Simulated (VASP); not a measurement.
# PtS2 in VASP: further runs

The runs below take PtS2 through single point, with PBE.

Everything below comes from runs of VASP 6.6.1. Logs are shortened: lines on timing, memory, paths and dates and some standing lists are left out, and cuts for length are marked.

### 1 The cell of the first run

The cell holds a slab with vacuum, 3 atoms: a = 3.538 Å, b = 3.565 Å, c = 29.685 Å, α = 90.00°, β = 90.00°, γ = 119.75°.

### 2 Single point, PBE (uniaxial y strain +1.0%)

File INCAR:

```
PREC     = Accurate       # precision mode
ENCUT    = 520            # plane-wave cutoff, eV
EDIFF    = 1E-6           # SCF threshold, eV
ISMEAR   = -1             # smearing method
SIGMA    = 0.02           # smearing width, eV
LREAL    = F              # projectors in reciprocal space
LASPH    = T              # aspherical terms in the spheres
NELM     = 80             # most SCF steps
ALGO     = Normal         # electronic algorithm
ISIF     = 2              # what is computed and relaxed
LWAVE    = F              # write WAVECAR
LCHARG   = F              # write CHGCAR
LDIPOL   = T            
IDIPOL   = 3            
DIPOL    = 0.5 0.5 0.303
GGA      = PE             # functional
NBANDS   = 18             # bands
```

File KPOINTS:

```
Automatic mesh
0
Gamma
  12 12 1
```

File POSCAR:

```
PtS2
1.0
    3.5380032266      0.0000000000      0.0000000000
   -1.7690016133      3.0946406797      0.0000000000
    0.0000000000      0.0000000000     29.6849614792
Pt S
1 2
Direct
    0.0000000000      0.0000000000      0.3031838194
    0.3323421129      0.6646842258      0.3446241190
    0.6676578871      0.3353157742      0.2617435198
```

Potentials or basis: VASP PAW PBE potentials, release 64 (Pt, S).

Run with:

```console
$ cat potpaw_PBE.64/Pt/POTCAR potpaw_PBE.64/S/POTCAR > POTCAR
$ mpirun -np 1 vasp_std > vasp.out
```

OUTCAR:

```text
PREC = Accurate
   ENCUT = 520
   EDIFF = 1E-6
   ISMEAR = -1
   LREAL = F
   LASPH = T
   NELM = 80
   ISIF = 2
   GGA = PE

 ion  position               nearest neighbor table
   1  0.000  0.000  0.303-   3 2.39   3 2.39   2 2.39   2 2.39   3 2.40   2 2.40
   2  0.332  0.665  0.345-   1 2.39   1 2.39   1 2.40
   3  0.668  0.335  0.262-   1 2.39   1 2.39   1 2.40

  LATTYP: Found a base centered orthorhombic cell.
 ALAT       =     3.5380032266
 B/A-ratio  =     1.7493713157
 C/A-ratio  =     8.3903149822

  Lattice vectors:

 A1 = (   1.7690016133,  -3.0946406797,   0.0000000000)
 A2 = (   1.7690016133,   3.0946406797,   0.0000000000)
 A3 = (   0.0000000000,   0.0000000000,  29.6849614792)

Analysis of symmetry for initial positions (statically):
=====================================================================
 Subroutine PRICEL returns:
 Original cell was already a primitive cell.

 Routine SETGRP: Setting up the symmetry group for a
 base centered orthorhombic supercell.

 Subroutine GETGRP returns: Found  4 space group operations
 (whereof  2 operations were pure point group operations)
 out of a pool of  8 trial point group operations.

The static configuration has the point symmetry C_1h.
 The point group associated with its full space group is C_2h.

Analysis of symmetry for dynamics (positions and initial velocities):
=====================================================================
 Subroutine PRICEL returns:
 Original cell was already a primitive cell.

 Routine SETGRP: Setting up the symmetry group for a
 base centered orthorhombic supercell.

 Subroutine GETGRP returns: Found  4 space group operations
 (whereof  2 operations were pure point group operations)
 out of a pool of  8 trial point group operations.

The dynamic configuration has the point symmetry C_1h.
 The point group associated with its full space group is C_2h.

 Subroutine INISYM returns: Found  4 space group operations
 (whereof  2 operations are pure point group operations),
 and found     1 'primitive' translations

----------------------------------------------------------------------------------------

                                     Primitive cell

  volume of cell :     325.0162

  direct lattice vectors                    reciprocal lattice vectors
     3.538003227  0.000000000  0.000000000     0.282645305  0.161569646  0.000000000
    -1.769001613  3.094640680  0.000000000     0.000000000  0.323139293  0.000000000
     0.000000000  0.000000000 29.684961479     0.000000000  0.000000000  0.033687091
[... 94 lines left out ...]
   POTIM  = 0.5000    time-step for ionic-motion
   TEBEG  =    0.0;   TEEND  =   0.0 temperature during run
   PSTRESS=    0.0 pullay stress
   NELECT =      22.0000    total number of electrons
   NUPDOWN=      -1.0000    fix difference up-down
   EMIN   =  10.00;   EMAX   =-10.00  energy-range for DOS
   EFERMI =   0.00;   METHOD = LEGACY
   ISMEAR =    -1;   SIGMA  =   0.02  broadening in eV -4-tet -1-fermi 0-gaus
   EFERMI_NEDOS =   21; number of points for ismear=-14 and -15
   IALGO  =     38    algorithm
   IMIX   =      4    mixing-type and parameters
     AMIX     =   0.40;   BMIX     =  1.00
     AMIX_MAG =   1.60;   BMIX_MAG =  1.00
  volume/ion in A,a.u.               =     108.34       731.11
  Fermi-wavevector in a.u.,A,eV,Ry     =   0.667187  1.260800  6.056472  0.445138
  Thomas-Fermi vector in A             =   1.741717
   LORBIT       =      0    0 simple, 1 ext, 2 COOP (PROOUT), +10 PAW based schemes
   GGA     = PE    functional components
   LHFCALC =     F    Hartree Fock is set to
   AEXX    =    0.0000 exact exchange contribution
   IVDW    =     0    specifies the selected vdW correction
   LEPSILON=     F    determine dielectric tensor
   LRPA    =     F    only Hartree local field effects (RPA)
 non-spin polarized calculation
  energy-cutoff  :      520.00
  volume of cell :      325.02
 maximum number of plane-waves:      8839
 NGX is ok and might be reduce to    28
   NGX = 13   NGY = 13   NGZ =111

 dipolmoment           0.000000      0.000000     -0.000000 electrons x Angstroem

 number of electron      21.9999999 magnetization

 dipolmoment           0.000000      0.000000      0.000012 electrons x Angstroem

 Free energy of the ion-electron system (eV)
  ---------------------------------------------------
  ext. energy  EPLUGINS =         0.00000000
  ---------------------------------------------------
  free energy    TOTEN  =       -15.45554274 eV

  energy without entropy =      -15.45554274  energy(sigma->0) =      -15.45554274

 E-fermi :  -3.8432     XC(G=0):  -2.2516

 val. band max:       -4.2719210566   @ k =  -0.3333   0.1667   0.0000
 cond. band min:      -2.4891779042   @ k =   0.0000   0.2500   0.0000
 fundamental gap:      1.7827431524
 Fermi energy:        -3.8432050011

 k-point     1 :       0.0000    0.0000    0.0000
  band No.  band energies     occupation
      1     -18.3105      2.00000
      2     -16.0770      2.00000
      3      -9.8574      2.00000
      4      -9.8266      2.00000
      5      -9.5027      2.00000
      6      -7.1768      2.00000
[... 481 lines left out ...]
      5      -8.4367      2.00000
      6      -7.8856      2.00000
[... 10 lines left out ...]
     17       4.8427      0.00000
     18       5.0261      0.00000

 [... further k-points ...]

------------------------ aborting loop because EDIFF is reached ----------------------------------------

 vacuum level on the upper side and lower side of the slab       (xc-potential included)        -0.006        -0.007

  FORCE on cell =-STRESS in cart. coord.  units (eV):
  Direction    XX          YY          ZZ          XY          YZ          ZX
  --------------------------------------------------------------------------------------
  -------------------------------------------------------------------------------------
  Total        0.7009457      0.2578666      0.1803462      0.0000000     -0.0070235      0.0000000
  in kB        3.4553340      1.2711614      0.8890222      0.0000000     -0.0346225      0.0000000
  external PRESSURE =       1.8718392 kB  Pullay stress =       0.0000000 kB

 VOLUME and BASIS-vectors are now :
 -----------------------------------------------------------------------------
  energy-cutoff  :      520.00
  volume of cell :      325.02
      direct lattice vectors                 reciprocal lattice vectors
     3.538003227  0.000000000  0.000000000     0.282645305  0.161569646  0.000000000
    -1.769001613  3.094640680  0.000000000     0.000000000  0.323139293  0.000000000
     0.000000000  0.000000000 29.684961479     0.000000000  0.000000000  0.033687091

 POSITION                                       TOTAL-FORCE (eV/Angst)
 -----------------------------------------------------------------------------------
      0.00000      0.00000      9.00000         0.000000     -0.000000      0.000000
      0.00000      2.05696     10.23015         0.000000     -0.002824      0.077605
      1.76900      1.03768      7.76985        -0.000000      0.002824     -0.077605
 -----------------------------------------------------------------------------------
    total drift:                                0.000000      0.000000      0.000156

  FREE ENERGIE OF THE ION-ELECTRON SYSTEM (eV)
  ---------------------------------------------------
  free  energy   TOTEN  =       -15.4555427446 eV

  energy  without entropy=      -15.4555427446  energy(sigma->0) =      -15.45554274

 vacuum level on the upper side and lower side of the slab         2.054         2.054
```

OSZICAR:

```text
N       E                     dE             d eps       ncg     rms          rms(c)
DAV:   1     0.175832681327E+03    0.17583E+03   -0.69405E+03  1548   0.861E+02
DAV:   2     0.413620533705E+01   -0.17170E+03   -0.16072E+03  2498   0.159E+02
DAV:   3    -0.164642186732E+02   -0.20600E+02   -0.20466E+02  2020   0.693E+01
[... 13 lines left out ...]
DAV:  17    -0.154555365526E+02    0.48488E-03   -0.24182E-03  1968   0.275E-01    0.983E-02
DAV:  18    -0.154555402747E+02   -0.37221E-05   -0.77303E-05  2002   0.628E-02    0.824E-02
DAV:  19    -0.154555413067E+02   -0.10320E-05   -0.51972E-06  1860   0.127E-02    0.557E-02
DAV:  20    -0.154555420298E+02   -0.72312E-06   -0.18536E-05  1898   0.221E-02    0.162E-02
DAV:  21    -0.154555427446E+02   -0.71483E-06   -0.13265E-06  1822   0.957E-03
   1 F= -.15455543E+02 E0= -.15455543E+02  d E =-.253811E-10
```

stdout:

```text
POSCAR found type information on POSCAR PtS
 POSCAR found :  2 types and       3 ions
 scaLAPACK will be used
 LDA part: xc-table for (Slater+PW92), standard interpolation
 POSCAR, INCAR and KPOINTS ok, starting setup
 FFT: planning ... GRIDC
 FFT: planning ... GRID_SOFT
 FFT: planning ... GRID
 WAVECAR not read
 entering main loop
```

It took 3.8 min on 1 thread of Intel Xeon 6975P-C (Granite Rapids), shared host; peak memory 0.56 GiB.

Results:

```
Free energy            : -15.4555 eV
Largest force          : 0.078 eV/Å
Band gap on the k mesh : 1.78 eV, indirect (least direct gap 1.94 eV)
```

Forces on the atoms (eV/Å):
```
Pt   0.000  0.000  0.000
S    0.000 -0.003  0.078
S    0.000  0.003 -0.078
```

Levels at points of the mesh, in eV from the valence-band top:
| k point | band 7 | band 8 | band 9 | band 10 | band 11 | band 12 | band 13 | band 14 | band 15 | band 16 |
| --- | --- | --- | --- | --- | --- | --- | --- | --- | --- | --- |
| (0.00, 0.00, 0.00) | -2.86 | -0.81 | -0.69 | -0.30 | -0.24 | 3.23 | 3.23 | 5.42 | 5.78 | 6.21 |
| (0.50, 0.00, 0.00) | -2.19 | -2.12 | -2.04 | -1.68 | -1.39 | 2.85 | 3.01 | 5.53 | 6.76 | 8.46 |
| (0.00, 0.50, 0.00) | -2.19 | -2.13 | -1.95 | -1.72 | -1.44 | 2.83 | 3.02 | 5.59 | 6.83 | 8.44 |

Caveat: the cell differs from its parent crystal (uniaxial y strain +1.0%); spin-orbit coupling is left out, which moves the levels of the heavy elements.

### 3 Single point, PBE (uniaxial x strain +2.5%)

File INCAR:

```
SYSTEM = PtS2
PREC     = Accurate       ! precision mode
ENCUT    = 520            ! plane-wave cutoff, eV
EDIFF    = 1E-6           ! SCF threshold, eV
ISMEAR   = -1             ! smearing method
SIGMA    = 0.02           ! smearing width, eV
LREAL    = .FALSE.        ! projectors in reciprocal space
LASPH    = .TRUE.         ! aspherical terms in the spheres
NELM     = 60             ! most SCF steps
ALGO     = Normal         ! electronic algorithm
ISIF     = 2              ! what is computed and relaxed
LWAVE    = .FALSE.        ! write WAVECAR
LCHARG   = .FALSE.        ! write CHGCAR
LDIPOL   = .TRUE.       
IDIPOL   = 3            
DIPOL    = 0.5 0.5 0.303
GGA      = PE             ! functional
NBANDS   = 18             ! bands
```

File KPOINTS:

```
regular mesh
0
G
  12 12 1
  0 0 0
```

File POSCAR:

```
PtS2
1.0
    3.6264533073      0.0000000000      0.0000000000
   -1.8132266537      3.0640006729      0.0000000000
    0.0000000000      0.0000000000     29.6849614792
Pt S
1 2
Direct
    0.0000000000      0.0000000000      0.3031838194
    0.3356502501      0.6713005002      0.3441546832
    0.6643497499      0.3286994998      0.2622129556
```

Potentials or basis: VASP PAW PBE potentials, release 64 (Pt, S).

Run with:

```console
$ cat potpaw_PBE.64/Pt/POTCAR potpaw_PBE.64/S/POTCAR > POTCAR
$ mpirun -np 1 vasp_std > vasp.out
```

OUTCAR:

```text
SYSTEM = PtS2
   PREC = Accurate
   ENCUT = 520
   EDIFF = 1E-6
   ISMEAR = -1
   LREAL = .FALSE.
   LASPH = .TRUE.
   NELM = 60
   ISIF = 2
   GGA = PE

 ion  position               nearest neighbor table
   1  0.000  0.000  0.303-   3 2.39   2 2.39   3 2.40   2 2.40   3 2.40   2 2.40
   2  0.336  0.671  0.344-   1 2.39   1 2.40   1 2.40
   3  0.664  0.329  0.262-   1 2.39   1 2.40   1 2.40

  Warning from LATTYP: Monoclinic adjustment (A1->A3, A2->A1, A3->A2)!
  LATTYP: Found a base centered orthorhombic cell.
 ALAT       =     3.6264533073
 B/A-ratio  =     1.6898056659
 C/A-ratio  =     8.1856731533

  Lattice vectors:

 A1 = (   1.8132266537,  -3.0640006729,   0.0000000000)
 A2 = (   1.8132266536,   3.0640006729,   0.0000000000)
 A3 = (   0.0000000000,   0.0000000000,  29.6849614792)

Analysis of symmetry for initial positions (statically):
=====================================================================
 Subroutine PRICEL returns:
 Original cell was already a primitive cell.

 Routine SETGRP: Setting up the symmetry group for a
 base centered orthorhombic supercell.

 Subroutine GETGRP returns: Found  4 space group operations
 (whereof  2 operations were pure point group operations)
 out of a pool of  8 trial point group operations.

The static configuration has the point symmetry C_1h.
 The point group associated with its full space group is C_2h.

Analysis of symmetry for dynamics (positions and initial velocities):
=====================================================================
 Subroutine PRICEL returns:
 Original cell was already a primitive cell.

 Routine SETGRP: Setting up the symmetry group for a
 base centered orthorhombic supercell.

 Subroutine GETGRP returns: Found  4 space group operations
 (whereof  2 operations were pure point group operations)
 out of a pool of  8 trial point group operations.

The dynamic configuration has the point symmetry C_1h.
 The point group associated with its full space group is C_2h.

 Subroutine INISYM returns: Found  4 space group operations
 (whereof  2 operations are pure point group operations),
 and found     1 'primitive' translations
[... 123 lines left out ...]
   LHFCALC =     F    Hartree Fock is set to
   AEXX    =    0.0000 exact exchange contribution
   IVDW    =     0    specifies the selected vdW correction
   LEPSILON=     F    determine dielectric tensor
   LRPA    =     F    only Hartree local field effects (RPA)
 non-spin polarized calculation
  energy-cutoff  :      520.00
  volume of cell :      329.84
 maximum number of plane-waves:      8947
   NGX = 13   NGY = 13   NGZ =111

 dipolmoment           0.000000      0.000000     -0.000000 electrons x Angstroem

 number of electron      21.9999999 magnetization

 dipolmoment           0.000000      0.000000      0.000008 electrons x Angstroem

 Free energy of the ion-electron system (eV)
  ---------------------------------------------------
  ext. energy  EPLUGINS =         0.00000000
  ---------------------------------------------------
  free energy    TOTEN  =       -15.45081087 eV

  energy without entropy =      -15.45081087  energy(sigma->0) =      -15.45081087

 E-fermi :  -3.7956     XC(G=0):  -2.2158

 val. band max:       -4.2820093953   @ k =   0.1667   0.1667   0.0000
 cond. band min:      -2.5595657969   @ k =   0.2500  -0.0000   0.0000
 fundamental gap:      1.7224435985
 Fermi energy:        -3.7956312906

 k-point     1 :       0.0000    0.0000    0.0000
  band No.  band energies     occupation
      1     -18.3032      2.00000
      2     -16.0501      2.00000
      3      -9.9025      2.00000
      4      -9.8395      2.00000
      5      -9.4467      2.00000
      6      -7.2177      2.00000
[... 481 lines left out ...]
      5      -8.4431      2.00000
      6      -7.8832      2.00000
[... 10 lines left out ...]
     17       4.7870      0.00000
     18       4.9433      0.00000

 [... further k-points ...]

------------------------ aborting loop because EDIFF is reached ----------------------------------------

 vacuum level on the upper side and lower side of the slab       (xc-potential included)        -0.007        -0.007

  FORCE on cell =-STRESS in cart. coord.  units (eV):
  Direction    XX          YY          ZZ          XY          YZ          ZX
  --------------------------------------------------------------------------------------
  -------------------------------------------------------------------------------------
  Total       -0.6862032      0.4445858      0.1375199     -0.0000000      0.0280616     -0.0000000
  in kB       -3.3331579      2.1595274      0.6679880     -0.0000000      0.1363062     -0.0000000
  external PRESSURE =      -0.1685475 kB  Pullay stress =       0.0000000 kB

 VOLUME and BASIS-vectors are now :
 -----------------------------------------------------------------------------
  energy-cutoff  :      520.00
  volume of cell :      329.84
      direct lattice vectors                 reciprocal lattice vectors
     3.626453307  0.000000000  0.000000000     0.275751517  0.163185343  0.000000000
    -1.813226654  3.064000673  0.000000000     0.000000000  0.326370686  0.000000000
     0.000000000  0.000000000 29.684961479     0.000000000  0.000000000  0.033687091

 POSITION                                       TOTAL-FORCE (eV/Angst)
 -----------------------------------------------------------------------------------
      0.00000      0.00000      9.00000         0.000000      0.000000      0.000000
     -0.00000      2.05687     10.21622        -0.000000      0.011512      0.068357
      1.81323      1.00714      7.78378         0.000000     -0.011512     -0.068357
 -----------------------------------------------------------------------------------
    total drift:                               -0.000000     -0.000001      0.000106

  FREE ENERGIE OF THE ION-ELECTRON SYSTEM (eV)
  ---------------------------------------------------
  free  energy   TOTEN  =       -15.4508108723 eV

  energy  without entropy=      -15.4508108723  energy(sigma->0) =      -15.45081087

 vacuum level on the upper side and lower side of the slab         2.025         2.024
```

OSZICAR:

```text
N       E                     dE             d eps       ncg     rms          rms(c)
DAV:   1     0.176881298513E+03    0.17688E+03   -0.68971E+03  1548   0.860E+02
[... 12 lines left out ...]
DAV:  14    -0.154509588473E+02    0.26449E-03   -0.32387E-04  2126   0.900E-02    0.346E-01
DAV:  15    -0.154508293263E+02    0.12952E-03   -0.18039E-04  2068   0.634E-02    0.167E-01
DAV:  16    -0.154508113734E+02    0.17953E-04   -0.30739E-05  2058   0.268E-02    0.945E-02
DAV:  17    -0.154508059504E+02    0.54229E-05   -0.17406E-05  2050   0.196E-02    0.343E-02
DAV:  18    -0.154508087925E+02   -0.28421E-05   -0.11060E-05  1918   0.159E-02    0.979E-03
DAV:  19    -0.154508099010E+02   -0.11085E-05   -0.22889E-07  1668   0.271E-03    0.612E-03
DAV:  20    -0.154508108723E+02   -0.97132E-06   -0.16717E-07  1554   0.211E-03
   1 F= -.15450811E+02 E0= -.15450811E+02  d E =-.136779E-11
```

stdout:

```text
POSCAR found type information on POSCAR PtS
 POSCAR found :  2 types and       3 ions
 scaLAPACK will be used
 LDA part: xc-table for (Slater+PW92), standard interpolation
 POSCAR, INCAR and KPOINTS ok, starting setup
 FFT: planning ... GRIDC
 FFT: planning ... GRID_SOFT
 FFT: planning ... GRID
 WAVECAR not read
 entering main loop
```

Run time: 3.7 min. Hardware: 1 thread of Intel Xeon 6975P-C (Granite Rapids), shared host; peak memory 0.56 GiB.

Results:

| Quantity | Value |
| --- | --- |
| Free energy | -15.4508 eV |
| Largest force | 0.069 eV/Å |
| Band gap on the k mesh | 1.72 eV, indirect (least direct gap 1.84 eV) |

Forces in eV/Å, atoms in the order of the input:
```
Pt   0.000  0.000  0.000
S    0.000  0.012  0.068
S    0.000 -0.012 -0.068
```

Levels at points of the mesh, in eV from the valence-band top:
```
           k point  band 7  band 8  band 9  band 10  band 11  band 12  band 13  band 14  band 15  band 16
(0.00, 0.00, 0.00)   -2.82   -0.79   -0.68    -0.41    -0.25     3.17     3.17     5.37     5.76     6.18
(0.50, 0.00, 0.00)   -2.26   -2.13   -2.02    -1.74    -1.42     2.71     2.99     5.57     6.83     8.43
(0.00, 0.50, 0.00)   -2.21   -2.21   -2.15    -1.65    -1.30     2.81     2.94     5.42     6.66     8.48
```

Caveat: the cell differs from its parent crystal (uniaxial x strain +2.5%); spin-orbit coupling is left out, which moves the levels of the heavy elements.
